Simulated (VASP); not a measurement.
# Tl6Ir (Fm-3m) in VASP: single point with PBE

Aim: the single point of Tl6Ir with PBE.

All numbers are computed with VASP 6.6.1; they aren't measurements. Logs are shortened: lines on timing, memory, paths and dates and some standing lists are left out, and cuts for length are marked.

### 1 The cell of the first run

Symmetry: Fm-3m, No. 225, cubic system. The conventional cell has a = 9.867 Å, b = 9.867 Å, c = 9.867 Å, α = 90.00°, β = 90.00°, γ = 90.00°. Within 3.2 Å of Tl (site symmetry 4mm) lie 1 Ir at 2.39 Å. Ir (site symmetry m-3m) has 6 Tl at 2.39 Å within 3.2 Å.

The cell was generated, and may not be a known phase.

### 2 Single point, PBE

INCAR reads:

```
ALGO = Fast
EDIFF = 1E-6
ENCUT = 520
GGA = PE
ISIF = 2
ISMEAR = 0
LASPH = True
LCHARG = False
LREAL = False
LWAVE = False
NBANDS = 52
NELM = 100
PREC = Accurate
SIGMA = 0.1
```

KPOINTS reads:

```
k-points
0
Gamma
  4 4 4
```

POSCAR reads:

```
Tl6Ir
1.0
    0.0000000000      4.9333438600      4.9333438600
    4.9333438600      0.0000000000      4.9333438600
    4.9333438600      4.9333438600      0.0000000000
Tl Ir
6 1
Direct
    0.2425198600      0.7574801400      0.7574801400
    0.7574801400      0.2425198600      0.2425198600
    0.7574801400      0.2425198600      0.7574801400
    0.2425198600      0.7574801400      0.2425198600
    0.7574801400      0.7574801400      0.2425198600
    0.2425198600      0.2425198600      0.7574801400
    0.0000000000      0.0000000000      0.0000000000
```

Potentials or basis: VASP PAW PBE potentials, release 64 (Tl_d, Ir).

Run with:

```
$ cat potpaw_PBE.64/Tl_d/POTCAR potpaw_PBE.64/Ir/POTCAR > POTCAR
$ mpirun -np 1 vasp_std > vasp.out
```

OUTCAR:

```text
EDIFF = 1E-6
   ENCUT = 520
   GGA = PE
   ISIF = 2
   ISMEAR = 0
   LASPH = True
   LREAL = False
   NELM = 100
   PREC = Accurate

 ion  position               nearest neighbor table
   1  0.243  0.757  0.757-   7 2.39   4 3.38   5 3.38   6 3.38   3 3.38   3 3.59   5 3.59   4 3.59
                             6 3.59
   2  0.757  0.243  0.243-   7 2.39   4 3.38   5 3.38   6 3.38   3 3.38   3 3.59   5 3.59   4 3.59
                             6 3.59
   3  0.757  0.243  0.757-   7 2.39   2 3.38   5 3.38   6 3.38   1 3.38   5 3.59   2 3.59   1 3.59
                             6 3.59
   4  0.243  0.757  0.243-   7 2.39   2 3.38   5 3.38   6 3.38   1 3.38   1 3.59   5 3.59   2 3.59
                             6 3.59
   5  0.757  0.757  0.243-   7 2.39   2 3.38   3 3.38   4 3.38   1 3.38   3 3.59   2 3.59   1 3.59
                             4 3.59
   6  0.243  0.243  0.757-   7 2.39   2 3.38   3 3.38   4 3.38   1 3.38   2 3.59   1 3.59   4 3.59
                             3 3.59
   7  0.000  0.000  0.000-   1 2.39   2 2.39   3 2.39   4 2.39   5 2.39   6 2.39

  LATTYP: Found a face centered cubic cell.
 ALAT       =     9.8666877200

  Lattice vectors:

 A1 = (   0.0000000000,   4.9333438600,   4.9333438600)
 A2 = (   4.9333438600,   0.0000000000,   4.9333438600)
 A3 = (   4.9333438600,   4.9333438600,   0.0000000000)

Analysis of symmetry for initial positions (statically):
=====================================================================
 Subroutine PRICEL returns:
 Original cell was already a primitive cell.

 Routine SETGRP: Setting up the symmetry group for a
 face centered cubic supercell.

 Subroutine GETGRP returns: Found 48 space group operations
 (whereof 48 operations were pure point group operations)
 out of a pool of 48 trial point group operations.

The static configuration has the point symmetry O_h .

Analysis of symmetry for dynamics (positions and initial velocities):
=====================================================================
 Subroutine PRICEL returns:
 Original cell was already a primitive cell.

 Routine SETGRP: Setting up the symmetry group for a
 face centered cubic supercell.

 Subroutine GETGRP returns: Found 48 space group operations
 (whereof 48 operations were pure point group operations)
 out of a pool of 48 trial point group operations.

The dynamic configuration has the point symmetry O_h .

 Subroutine INISYM returns: Found 48 space group operations
 (whereof 48 operations are pure point group operations),
 and found     1 'primitive' translations

----------------------------------------------------------------------------------------

                                     Primitive cell

  volume of cell :     240.1343

  direct lattice vectors                    reciprocal lattice vectors
     0.000000000  4.933343860  4.933343860    -0.101351135  0.101351135  0.101351135
     4.933343860  0.000000000  4.933343860     0.101351135 -0.101351135  0.101351135
     4.933343860  4.933343860  0.000000000     0.101351135  0.101351135 -0.101351135

  length of vectors
     6.976801795  6.976801795  6.976801795     0.175545315  0.175545315  0.175545315

  position of ions in fractional coordinates (direct lattice)
     0.242519860  0.757480140  0.757480140
     0.757480140  0.242519860  0.242519860
     0.757480140  0.242519860  0.757480140
     0.242519860  0.757480140  0.242519860
     0.757480140  0.757480140  0.242519860
     0.242519860  0.242519860  0.757480140
     0.000000000  0.000000000  0.000000000

  ion indices of the primitive-cell ions
   primitive index   ion index
                 1           1
                 2           2
                 3           3
                 4           4
                 5           5
                 6           6
                 7           7

----------------------------------------------------------------------------------------

 KPOINTS: k-points

Automatic generation of k-mesh.
 Grid dimensions read from file:
 generate k-points for:    4    4    4

 Generating k-lattice:

  Cartesian coordinates                     Fractional coordinates (reciprocal lattice)
    -0.025337784  0.025337784  0.025337784     0.250000000  0.000000000  0.000000000
     0.025337784 -0.025337784  0.025337784     0.000000000  0.250000000  0.000000000
     0.025337784  0.025337784 -0.025337784     0.000000000  0.000000000  0.250000000

  Length of vectors
     0.043886329  0.043886329  0.043886329

  Shift w.r.t. Gamma in fractional coordinates (k-lattice)
     0.000000000  0.000000000  0.000000000

 Subroutine IBZKPT returns following result:
 ===========================================

 Found      8 irreducible k-points:

 Following reciprocal coordinates:
            Coordinates               Weight
  0.000000  0.000000  0.000000      1.000000
  0.250000  0.000000  0.000000      8.000000
  0.500000  0.000000  0.000000      4.000000
  0.250000  0.250000  0.000000      6.000000
  0.500000  0.250000  0.000000     24.000000
 -0.250000  0.250000  0.000000     12.000000
  0.500000  0.500000  0.000000      3.000000
 -0.250000  0.500000  0.250000      6.000000
   k-points           NKPTS =      8   k-points in BZ     NKDIM =      8   number of bands    NBANDS=     52
   number of dos      NEDOS =    301   number of ions     NIONS =      7
   total plane-waves  NPLWV = 157464
   dimension x,y,z NGX =    54 NGY =   54 NGZ =   54
   dimension x,y,z NGXF=   108 NGYF=  108 NGZF=  108
   ions per type =               6   1
   NGX,Y,Z   is equivalent  to a cutoff of  12.87, 12.87, 12.87 a.u.
   NGXF,Y,Z  is equivalent  to a cutoff of  25.73, 25.73, 25.73 a.u.
 SYSTEM =  unknown system
   PREC   = accura    normal or accurate (medium, high low for compatibility)
   ISTART =      0    job   : 0-new  1-cont  2-samecut
   ICHARG =      2    charge: 1-file 2-atom 10-const
   ISPIN  =      1    spin polarized calculation?
   LNONCOLLINEAR =      F non collinear calculations
   LSORBIT =      F    spin-orbit coupling
   LASPH  =      T    aspherical Exc in radial PAW
   ENCUT  =  520.0 eV  38.22 Ry    6.18 a.u.  12.97 12.97 12.97*2*pi/ulx,y,z
   NELM   =    100;   NELMIN=  2; NELMDL= -5     # of ELM steps
   EDIFF  = 0.1E-05   stopping-criterion for ELM
   LREAL  =      F    real-space projection
   EDIFFG = 0.1E-04   stopping-criterion for IOM
   NSW    =      0    number of steps for IOM
   IBRION =     -1    ionic relax: 0-MD 1-quasi-New 2-CG
   NFREE  =      0    steps in history (QN), initial steepest desc. (CG)
   ISIF   =      2    stress and relaxation
   ISYM   =      2    0-nonsym 1-usesym 2-fastsym
   POTIM  = 0.5000    time-step for ionic-motion
   TEBEG  =    0.0;   TEEND  =   0.0 temperature during run
   PSTRESS=    0.0 pullay stress
   NELECT =      87.0000    total number of electrons
   NUPDOWN=      -1.0000    fix difference up-down
   EMIN   =  10.00;   EMAX   =-10.00  energy-range for DOS
   EFERMI =   0.00;   METHOD = LEGACY
   ISMEAR =     0;   SIGMA  =   0.10  broadening in eV -4-tet -1-fermi 0-gaus
   EFERMI_NEDOS =   21; number of points for ismear=-14 and -15
   IALGO  =     68    algorithm
   IMIX   =      4    mixing-type and parameters
     AMIX     =   0.40;   BMIX     =  1.00
     AMIX_MAG =   1.60;   BMIX_MAG =  1.00
  volume/ion in A,a.u.               =      34.30       231.50
  Fermi-wavevector in a.u.,A,eV,Ry     =   1.167069  2.205441 18.531816  1.362050
  Thomas-Fermi vector in A             =   2.303574
   LORBIT       =      0    0 simple, 1 ext, 2 COOP (PROOUT), +10 PAW based schemes
   GGA     = PE    functional components
   LHFCALC =     F    Hartree Fock is set to
   AEXX    =    0.0000 exact exchange contribution
   IVDW    =     0    specifies the selected vdW correction
   LEPSILON=     F    determine dielectric tensor
   LRPA    =     F    only Hartree local field effects (RPA)
 non-spin polarized calculation
 RMM-DIIS sequential band-by-band and
 Gauss-broadening in eV      SIGMA  =   0.10
  energy-cutoff  :      520.00
  volume of cell :      240.13
 maximum number of plane-waves:      6476
 NGX is ok and might be reduce to    54

 number of electron      86.9999999 magnetization

 Free energy of the ion-electron system (eV)
  ---------------------------------------------------
  ext. energy  EPLUGINS =         0.00000000
  ---------------------------------------------------
  free energy    TOTEN  =       -15.75278531 eV

  energy without entropy =      -15.71051182  energy(sigma->0) =      -15.73164857

 E-fermi :   4.7403     XC(G=0):  -8.8437

 val. band max:        4.6706213321   @ k =   0.5000   0.2500   0.0000
 cond. band min:       4.7569084548   @ k =  -0.2500   0.5000   0.2500
 fundamental gap:      0.0862871228
 Fermi energy:         4.7402589981

 k-point     1 :       0.0000    0.0000    0.0000
  band No.  band energies     occupation
      1      -7.9782      2.00000
      2      -7.7004      2.00000
      3      -7.7004      2.00000
      4      -7.7004      2.00000
      5      -7.5921      2.00000
      6      -7.5921      2.00000
[... 44 lines left out ...]
     51       8.6731      0.00000
     52       8.6731      0.00000

 k-point     2 :       0.2500    0.0000    0.0000
  band No.  band energies     occupation
      1      -7.9269      2.00000
      2      -7.6677      2.00000
      3      -7.6573      2.00000
      4      -7.6573      2.00000
      5      -7.6121      2.00000
      6      -7.6121      2.00000
[... 44 lines left out ...]
     51       8.5156      0.00000
     52       8.5664      0.00000
[... 273 lines left out ...]
     51       7.2555      0.00000
     52       7.2573      0.00000

 k-point     8 :      -0.2500    0.5000    0.2500
  band No.  band energies     occupation
      1      -7.8316      2.00000
      2      -7.7047      2.00000
      3      -7.6191      2.00000
      4      -7.6034      2.00000
      5      -7.6034      2.00000
      6      -7.5014      2.00000
[... 44 lines left out ...]
     51       7.8732      0.00000
     52       7.9845      0.00000

------------------------ aborting loop because EDIFF is reached ----------------------------------------

  FORCE on cell =-STRESS in cart. coord.  units (eV):
  Direction    XX          YY          ZZ          XY          YZ          ZX
  --------------------------------------------------------------------------------------
  -------------------------------------------------------------------------------------
  Total       22.7156771     22.7156771     22.7156771     -0.0000000      0.0000000      0.0000000
  in kB      151.5591326    151.5591326    151.5591326     -0.0000000      0.0000000      0.0000000
  external PRESSURE =     151.5591326 kB  Pullay stress =       0.0000000 kB

 VOLUME and BASIS-vectors are now :
 -----------------------------------------------------------------------------
  energy-cutoff  :      520.00
  volume of cell :      240.13
      direct lattice vectors                 reciprocal lattice vectors
     0.000000000  4.933343860  4.933343860    -0.101351135  0.101351135  0.101351135
     4.933343860  0.000000000  4.933343860     0.101351135 -0.101351135  0.101351135
     4.933343860  4.933343860  0.000000000     0.101351135  0.101351135 -0.101351135

 POSITION                                       TOTAL-FORCE (eV/Angst)
 -----------------------------------------------------------------------------------
      7.47382      4.93334      4.93334        -5.880258      0.000000      0.000000
      2.39287      4.93334      4.93334         5.880258      0.000000      0.000000
      4.93334      7.47382      4.93334        -0.000000     -5.880258      0.000000
      4.93334      2.39287      4.93334        -0.000000      5.880258      0.000000
      4.93334      4.93334      7.47382        -0.000000      0.000000     -5.880258
      4.93334      4.93334      2.39287        -0.000000      0.000000      5.880258
      0.00000      0.00000      0.00000        -0.000000     -0.000000     -0.000000
 -----------------------------------------------------------------------------------
    total drift:                               -0.000000     -0.000000      0.000000

  FREE ENERGIE OF THE ION-ELECTRON SYSTEM (eV)
  ---------------------------------------------------
  free  energy   TOTEN  =       -15.7527853144 eV

  energy  without entropy=      -15.7105118167  energy(sigma->0) =      -15.73164857
```

It took 2.3 min on 1 thread of Intel Xeon Platinum 8488C (Sapphire Rapids), shared host; peak memory 0.42 GiB.

What came out:

```yaml
Free_energy: -15.7528 eV
Pressure: 15.2 GPa
Largest_force: 5.880 eV/Å
Band_gap_on_the_k_mesh: zero (an odd number of electrons rules out a gap without spin polarisation)
```

Forces in eV/Å, atoms in the order of the input:
```
Tl  -5.880  0.000  0.000
Tl   5.880  0.000  0.000
Tl   0.000 -5.880  0.000
Tl   0.000  5.880  0.000
Tl   0.000  0.000 -5.880
Tl   0.000  0.000  5.880
Ir   0.000  0.000  0.000
```

Levels at points of the mesh, in eV from the Fermi level:
| k point | band 41 | band 42 | band 43 | band 44 | band 45 | band 46 |
| --- | --- | --- | --- | --- | --- | --- |
| (0.00, 0.00, 0.00) | -1.14 | -1.14 | -1.14 | -0.61 | -0.61 | -0.13 |
| (0.50, 0.00, 0.00) | -1.95 | -1.85 | -1.61 | 0.55 | 0.55 | 1.40 |
| (0.50, 0.50, 0.00) | -0.52 | -0.44 | 0.03 | 0.03 | 0.73 | 1.53 |

Caveat: the cell stands under pressure; spin-orbit coupling is left out, which moves the levels of the heavy elements; forces of over 1 eV/Å act on the atoms, so gaps and moduli don't describe the material at rest.

The gap in the log of VASP goes by the Fermi energy; the results here count the filled bands.